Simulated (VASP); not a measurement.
Input of a VASP 6.6.1 run:

Contents of INCAR:

```
SYSTEM = GaAs
PREC = Accurate
ENCUT = 500
EDIFF = 1E-6
ISMEAR = 0
SIGMA = 0.02
LREAL = .False.
LASPH = .True.
NELM = 120
ALGO = Normal
ISIF = 2
LWAVE = .False.
LCHARG = .True.
GGA = PE
LELF = .True.
LVHAR = .True.
NBANDS = 16
GGA_COMPAT = .False.
```

File KPOINTS:

```
regular mesh
0
Gamma
  12 12 12
  0 0 0
```

Contents of POSCAR:

```
GaAs
1.0
    0.0000000000      2.7838268025      2.7838268025
    2.7838268025      0.0000000000      2.7838268025
    2.7838268025      2.7838268025      0.0000000000
Ga As
1 1
Direct
    0.0000000000      0.0000000000      0.0000000000
    0.2500000000      0.2500000000      0.2500000000
```

Potentials or basis: VASP PAW PBE potentials, release 64 (Ga_d, As).

Command:

```sh
$ cat potpaw_PBE.64/Ga_d/POTCAR potpaw_PBE.64/As/POTCAR > POTCAR
$ mpirun -np 1 vasp_std > vasp.out
```

Estimate the band gap on the k mesh.

0.87 eV.

Estimate the pressure.

7.4 GPa.

Caveat: the cell stands under pressure. A hybrid or GW would open this gap; PBE tends to underestimate it.

Run time: the PBE single point behind this (2 atoms in its input) needed 56 s (wall time) on one MPI rank of Intel Xeon 8481C. The host was shared with other jobs.
